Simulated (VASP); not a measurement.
# ScAl3N4 (Cm) in VASP: single point with r2SCAN

Aim: the single point of ScAl3N4 with r2SCAN.

Everything below comes from runs of VASP 6.6.1. Logs are shortened: lines on timing, memory, paths and dates and some standing lists are left out, and cuts for length are marked.

## (1) The cell of the first run

The structure is monoclinic, space group Cm (No. 8). Conventional cell: a = 11.563 Å, b = 3.205 Å, c = 5.597 Å, α = 90.00°, β = 118.94°, γ = 90.00°. Sc (site symmetry m) has 4 N at 2.01 to 2.08 Å within 2.7 Å. Within 2.5 Å of Al (site symmetry m) lie 4 N at 1.86 to 1.96 Å. Al (site symmetry m) has 4 N at 1.88 to 1.95 Å within 2.5 Å. Al (site symmetry m) has 4 N at 1.91 to 1.97 Å within 2.5 Å. N (site symmetry m) has 3 Al at 1.92 Å and 1 Sc at 2.08 Å within 2.5 Å. N (site symmetry m) has 4 Al at 1.95 to 1.97 Å within 2.6 Å. N (site symmetry m) has 2 Al at 1.86 to 1.88 Å and 2 Sc at 2.01 Å within 2.5 Å. Within 2.5 Å of N (site symmetry m) lie 3 Al at 1.90 to 1.91 Å and 1 Sc at 2.06 Å.

## (2) Single point, r2SCAN

The input, POSCAR:

```
ScAl3N4
1.0
   -3.2053769339      0.0000000000      0.0000000000
    0.0000000000      5.5970507897      0.0002934752
    1.6026884670     -2.7987913919     -5.0597714281
Sc Al N
1 3 4
Direct
    0.0054721891      0.3356662662      0.0109443783
    0.4999741409      0.8365879666     -0.0000517181
    0.7533307411      0.4162953275      0.5066614821
    0.2455931831      0.9166945435      0.4911863662
    0.7999849815      0.1305370696      0.5999699630
    0.3060283743      0.6428800870      0.6120567485
    0.5682153947      0.2131386273      0.1364307894
    0.0574009953      0.7442001124      0.1148019905
```

The input, INCAR.step1:

```
ALGO     = Normal         # electronic algorithm
EDIFF    = 1E-4           # SCF threshold, eV
ENCUT    = 520            # plane-wave cutoff, eV
GGA      = PE             # functional
ISMEAR   = 0              # smearing method
LASPH    = True           # aspherical terms in the spheres
LCHARG   = False          # write CHGCAR
LREAL    = False          # projectors in reciprocal space
LWAVE    = True           # write WAVECAR
NBANDS   = 30             # bands
NELM     = 100            # most SCF steps
PREC     = Accurate       # precision mode
SIGMA    = 0.02           # smearing width, eV
```

The input, INCAR.step2:

```
ALGO     = Normal         # electronic algorithm
EDIFF    = 1E-6           # SCF threshold, eV
ENCUT    = 520            # plane-wave cutoff, eV
ISIF     = 2              # what is computed and relaxed
ISMEAR   = 0              # smearing method
ISTART   = 1            
LASPH    = True           # aspherical terms in the spheres
LCHARG   = False          # write CHGCAR
LMIXTAU  = True         
LREAL    = False          # projectors in reciprocal space
LWAVE    = False          # write WAVECAR
METAGGA  = R2SCAN         # meta-GGA
NBANDS   = 30             # bands
NELM     = 100            # most SCF steps
PREC     = Accurate       # precision mode
SIGMA    = 0.02           # smearing width, eV
```

The input, KPOINTS:

```
k-points
0
Gamma
  8 8 8
```

Potentials or basis: VASP PAW PBE potentials, release 64 (Sc_sv, Al, N).

Run with:

```
$ cat potpaw_PBE.64/Sc_sv/POTCAR potpaw_PBE.64/Al/POTCAR potpaw_PBE.64/N/POTCAR > POTCAR
$ cp INCAR.step1 INCAR
$ mpirun -np 1 vasp_std > vasp.out
$ cp INCAR.step2 INCAR
$ mpirun -np 1 vasp_std > vasp.out
```

OUTCAR:

```text
EDIFF = 1E-6
   ENCUT = 520
   ISIF = 2
   ISMEAR = 0
   ISTART = 1
   LASPH = True
   LREAL = False
   METAGGA = R2SCAN
   NELM = 100
   PREC = Accurate

 ion  position               nearest neighbor table
   1  0.005  0.336  0.011-   7 2.01   7 2.01   8 2.06   5 2.08   4 3.09   3 3.12   3 3.12   3 3.16
                             2 3.19   2 3.19   4 3.21   4 3.21   2 3.26   2 3.26
   2  0.500  0.837  1.000-   7 1.86   8 1.90   8 1.90   6 1.96   4 3.10   4 3.10   3 3.12   3 3.12
                             3 3.15   4 3.18   1 3.19   1 3.19   1 3.26   1 3.26
   3  0.753  0.416  0.507-   7 1.88   5 1.92   6 1.95   6 1.95   1 3.12   1 3.12   2 3.12   2 3.12
                             2 3.15   1 3.16   4 3.19   4 3.19   4 3.27   4 3.27
   4  0.246  0.917  0.491-   8 1.91   5 1.92   5 1.92   6 1.97   1 3.09   2 3.10   2 3.10   2 3.18
                             3 3.19   3 3.19   1 3.21   1 3.21   3 3.27   3 3.27
   5  0.800  0.131  0.600-   4 1.92   4 1.92   3 1.92   1 2.08
   6  0.306  0.643  0.612-   3 1.95   3 1.95   2 1.96   4 1.97
   7  0.568  0.213  0.136-   2 1.86   3 1.88   1 2.01   1 2.01
   8  0.057  0.744  0.115-   2 1.90   2 1.90   4 1.91   1 2.06

  LATTYP: Found a base centered monoclinic cell.
 ALAT       =    11.5634895794
 B/A-ratio  =     0.2771980648
 C/A-ratio  =     0.4840278325
 COS(beta)  =    -0.4839359411

  Lattice vectors:

 A1 = (  -1.6026884670,  -2.7982593978,   5.0594779529)
 A2 = (   1.6026884669,  -2.7982593978,   5.0594779529)
 A3 = (   0.0000000000,   5.5970507897,   0.0002934752)

Analysis of symmetry for initial positions (statically):
=====================================================================
 Subroutine PRICEL returns:
 Original cell was already a primitive cell.

 Routine SETGRP: Setting up the symmetry group for a
 base centered monoclinic supercell.

 Subroutine GETGRP returns: Found  2 space group operations
 (whereof  2 operations were pure point group operations)
 out of a pool of  4 trial point group operations.

The static configuration has the point symmetry C_1h.

Analysis of symmetry for dynamics (positions and initial velocities):
=====================================================================
 Subroutine PRICEL returns:
 Original cell was already a primitive cell.

 Routine SETGRP: Setting up the symmetry group for a
 base centered monoclinic supercell.

 Subroutine GETGRP returns: Found  2 space group operations
 (whereof  2 operations were pure point group operations)
 out of a pool of  4 trial point group operations.

The dynamic configuration has the point symmetry C_1h.

 Subroutine INISYM returns: Found  2 space group operations
 (whereof  2 operations are pure point group operations),
 and found     1 'primitive' translations

----------------------------------------------------------------------------------------

                                     Primitive cell

  volume of cell :      90.7730

  direct lattice vectors                    reciprocal lattice vectors
    -3.205376934  0.000000000  0.000000000    -0.311975790  0.000005182 -0.098821559
     0.000000000  5.597050790  0.000293475     0.000000000  0.178670704 -0.098830952
     1.602688467 -2.798791392 -5.059771428     0.000000000  0.000010363 -0.197643119

  length of vectors
     3.205376934  5.597050797  6.000260868     0.327253104  0.204183196  0.197643119

  position of ions in fractional coordinates (direct lattice)
     0.005472189  0.335666266  0.010944378
     0.499974141  0.836587967  0.999948282
     0.753330741  0.416295328  0.506661482
     0.245593183  0.916694544  0.491186366
     0.799984982  0.130537070  0.599969963
     0.306028374  0.642880087  0.612056749
     0.568215395  0.213138627  0.136430789
     0.057400995  0.744200112  0.114801990

  ion indices of the primitive-cell ions
   primitive index   ion index
                 1           1
                 2           2
                 3           3
                 4           4
                 5           5
                 6           6
                 7           7
                 8           8

----------------------------------------------------------------------------------------

 KPOINTS: k-points

Automatic generation of k-mesh.
 Grid dimensions read from file:
 generate k-points for:    8    8    8

 Generating k-lattice:

  Cartesian coordinates                     Fractional coordinates (reciprocal lattice)
    -0.038996974  0.000000648 -0.012352695     0.125000000 -0.000000000  0.000000000
     0.000000000  0.022333838 -0.012353869     0.000000000  0.125000000 -0.000000000
     0.000000000  0.000001295 -0.024705390     0.000000000 -0.000000000  0.125000000

  Length of vectors
     0.040906638  0.025522900  0.024705390

  Shift w.r.t. Gamma in fractional coordinates (k-lattice)
     0.000000000  0.000000000  0.000000000

 Subroutine IBZKPT returns following result:
 ===========================================

 Found    150 irreducible k-points:

 Following reciprocal coordinates:
            Coordinates               Weight
  0.000000  0.000000  0.000000      1.000000
  0.125000 -0.000000 -0.000000      4.000000
  0.250000 -0.000000 -0.000000      4.000000
  0.375000 -0.000000 -0.000000      4.000000
  0.500000 -0.000000 -0.000000      2.000000
  0.000000  0.125000  0.000000      2.000000
[... 16 lines left out ...]
  0.125000  0.375000 -0.000000      4.000000
  0.250000  0.375000 -0.000000      4.000000
 [... further k-points ...]
   k-points           NKPTS =    150   k-points in BZ     NKDIM =    150   number of bands    NBANDS=     30
   number of dos      NEDOS =    301   number of ions     NIONS =      8
   total plane-waves  NPLWV =  48384
   dimension x,y,z NGX =    24 NGY =   42 NGZ =   48
   dimension x,y,z NGXF=    48 NGYF=   84 NGZF=   96
   ions per type =               1   3   4
   NGX,Y,Z   is equivalent  to a cutoff of  12.45, 12.48, 13.30 a.u.
   NGXF,Y,Z  is equivalent  to a cutoff of  24.90, 24.95, 26.60 a.u.
 SYSTEM =  unknown system
   PREC   = accura    normal or accurate (medium, high low for compatibility)
   ISTART =      1    job   : 0-new  1-cont  2-samecut
   ICHARG =      0    charge: 1-file 2-atom 10-const
   ISPIN  =      1    spin polarized calculation?
   LNONCOLLINEAR =      F non collinear calculations
   LSORBIT =      F    spin-orbit coupling
   LASPH  =      T    aspherical Exc in radial PAW
   ENCUT  =  520.0 eV  38.22 Ry    6.18 a.u.   5.96 10.41 11.16*2*pi/ulx,y,z
   NELM   =    100;   NELMIN=  2; NELMDL=  0     # of ELM steps
   EDIFF  = 0.1E-05   stopping-criterion for ELM
   LREAL  =      F    real-space projection
   EDIFFG = 0.1E-04   stopping-criterion for IOM
   NSW    =      0    number of steps for IOM
   IBRION =     -1    ionic relax: 0-MD 1-quasi-New 2-CG
   NFREE  =      0    steps in history (QN), initial steepest desc. (CG)
   ISIF   =      2    stress and relaxation
   ISYM   =      2    0-nonsym 1-usesym 2-fastsym
   POTIM  = 0.5000    time-step for ionic-motion
   TEBEG  =    0.0;   TEEND  =   0.0 temperature during run
   PSTRESS=    0.0 pullay stress
   NELECT =      40.0000    total number of electrons
   NUPDOWN=      -1.0000    fix difference up-down
   EMIN   =  10.00;   EMAX   =-10.00  energy-range for DOS
   EFERMI =   0.00;   METHOD = LEGACY
   ISMEAR =     0;   SIGMA  =   0.02  broadening in eV -4-tet -1-fermi 0-gaus
   EFERMI_NEDOS =   21; number of points for ismear=-14 and -15
   IALGO  =     38    algorithm
   IMIX   =      4    mixing-type and parameters
     AMIX     =   0.40;   BMIX     =  1.00
     AMIX_MAG =   1.60;   BMIX_MAG =  1.00
  volume/ion in A,a.u.               =      11.35        76.57
  Fermi-wavevector in a.u.,A,eV,Ry     =   1.245784  2.354190 21.115926  1.551977
  Thomas-Fermi vector in A             =   2.379990
   LORBIT       =      0    0 simple, 1 ext, 2 COOP (PROOUT), +10 PAW based schemes
   METAGGA = R2SCAN    functional components
   LHFCALC =     F    Hartree Fock is set to
   AEXX    =    0.0000 exact exchange contribution
   IVDW    =     0    specifies the selected vdW correction
   LEPSILON=     F    determine dielectric tensor
   LRPA    =     F    only Hartree local field effects (RPA)
 non-spin polarized calculation
 Gauss-broadening in eV      SIGMA  =   0.02
  energy-cutoff  :      520.00
  volume of cell :       90.77
 maximum number of plane-waves:      2472
   NGX = 11   NGY = 21   NGZ = 23

 number of electron      39.9999999 magnetization

 Free energy of the ion-electron system (eV)
  ---------------------------------------------------
  ext. energy  EPLUGINS =         0.00000000
  ---------------------------------------------------
  free energy    TOTEN  =       -81.28470991 eV

  energy without entropy =      -81.28470991  energy(sigma->0) =      -81.28470991

 E-fermi :   5.0911     XC(G=0): -11.3596

 val. band max:        4.8579401828   @ k =   0.5000   0.5000   0.2500
 cond. band min:       9.1422097359   @ k =   0.0000   0.0000   0.0000
 fundamental gap:      4.2842695531
 Fermi energy:         5.0910817894

 k-point     1 :       0.0000    0.0000    0.0000
  band No.  band energies     occupation
      1     -43.5787      2.00000
      2     -21.4385      2.00000
      3     -21.4333      2.00000
      4     -21.2501      2.00000
      5     -10.3252      2.00000
      6      -8.5427      2.00000
[... 22 lines left out ...]
     29      14.5582      0.00000
     30      15.7807      0.00000

 k-point     2 :       0.1250   -0.0000   -0.0000
  band No.  band energies     occupation
      1     -43.5737      2.00000
      2     -21.4358      2.00000
      3     -21.4283      2.00000
      4     -21.3050      2.00000
      5     -10.1747      2.00000
      6      -8.5183      2.00000
[... 22 lines left out ...]
     29      14.6411      0.00000
     30      15.4163      0.00000

 k-point     3 :       0.2500   -0.0000   -0.0000
  band No.  band energies     occupation
      1     -43.5616      2.00000
      2     -21.4941      2.00000
      3     -21.4157      2.00000
      4     -21.3699      2.00000
      5      -9.7581      2.00000
      6      -8.4323      2.00000
[... 682 lines left out ...]
     29      14.2644      0.00000
     30      14.3737      0.00000

 k-point    24 :       0.2500    0.3750   -0.0000
  band No.  band energies     occupation
      1     -43.5616      2.00000
      2     -21.4944      2.00000
      3     -21.4174      2.00000
      4     -21.3710      2.00000
      5      -9.2679      2.00000
      6      -8.9018      2.00000
[... 22 lines left out ...]
     29      13.8944      0.00000
     30      15.1007      0.00000

 [... further k-points ...]
[... 5 lines left out ...]
  --------------------------------------------------------------------------------------
  -------------------------------------------------------------------------------------
  Total        0.0744959      0.0985471      0.0720393     -0.0000000      0.0161608     -0.0000000
  in kB        1.3148814      1.7393928      1.2715202     -0.0000000      0.2852448     -0.0000000
  external PRESSURE =       1.4419315 kB  Pullay stress =       0.0000000 kB

 VOLUME and BASIS-vectors are now :
 -----------------------------------------------------------------------------
  energy-cutoff  :      520.00
  volume of cell :       90.77
      direct lattice vectors                 reciprocal lattice vectors
    -3.205376934  0.000000000  0.000000000    -0.311975790  0.000005182 -0.098821559
     0.000000000  5.597050790  0.000293475     0.000000000  0.178670704 -0.098830952
     1.602688467 -2.798791392 -5.059771428     0.000000000  0.000010363 -0.197643119

 POSITION                                       TOTAL-FORCE (eV/Angst)
 -----------------------------------------------------------------------------------
      0.00000      1.84811     -0.05528        -0.000000      0.024474      0.009413
      0.00000      1.88378     -5.05926        -0.000000     -0.003764      0.005115
     -1.60269      0.91199     -2.56347        -0.000000      0.000229      0.003563
      0.00000      3.75606     -2.48502         0.000000      0.000575     -0.001292
     -1.60269     -0.94857     -3.03567        -0.000000     -0.001247      0.076083
     -0.00000      1.88521     -3.09668         0.000000     -0.000573     -0.008517
     -1.60269      0.81111     -0.69025         0.000000     -0.103018     -0.060721
     -0.00000      3.84402     -0.58065         0.000000      0.083324     -0.023646
 -----------------------------------------------------------------------------------
    total drift:                                0.000006     -0.000545      0.008867

  FREE ENERGIE OF THE ION-ELECTRON SYSTEM (eV)
  ---------------------------------------------------
  free  energy   TOTEN  =       -81.2847099061 eV

  energy  without entropy=      -81.2847099061  energy(sigma->0) =      -81.28470991
```

It took 16 min on 1 thread of AMD EPYC 9R45 (Zen 5), shared host; peak memory 0.45 GiB.

What came out:

```yaml
Free_energy: -81.2847 eV
Pressure: 0.1 GPa
Largest_force: 0.120 eV/Å
Band_gap_on_the_k_mesh: 4.28 eV (least direct gap 4.44 eV)
```

Forces on the atoms (eV/Å):
```
Sc   0.000  0.024  0.009
Al   0.000 -0.004  0.005
Al   0.000  0.000  0.004
Al   0.000  0.001 -0.001
N    0.000 -0.001  0.076
N    0.000 -0.001 -0.009
N    0.000 -0.103 -0.061
N    0.000  0.083 -0.024
```

Levels at points of the mesh, in eV from the valence-band top:
| k point | band 18 | band 19 | band 20 | band 21 | band 22 | band 23 |
| --- | --- | --- | --- | --- | --- | --- |
| (0.00, 0.00, 0.00) | -0.54 | -0.45 | -0.15 | 4.28 | 5.03 | 5.48 |
| (0.50, 0.00, 0.00) | -0.94 | -0.37 | -0.23 | 4.87 | 5.20 | 5.60 |
| (0.00, 0.50, 0.00) | -0.68 | -0.38 | -0.29 | 5.09 | 5.94 | 6.19 |
| (0.50, 0.50, 0.00) | -0.98 | -0.27 | -0.01 | 4.75 | 4.98 | 5.53 |
| (0.00, 0.00, 0.50) | -0.71 | -0.49 | -0.40 | 4.87 | 5.22 | 6.03 |
| (0.00, 0.50, 0.50) | -0.95 | -0.16 | -0.06 | 5.22 | 5.69 | 6.13 |

Caveat: the PAW data sets were made with another functional, which shifts forces and pressure a little. A k mesh can miss the band edges.
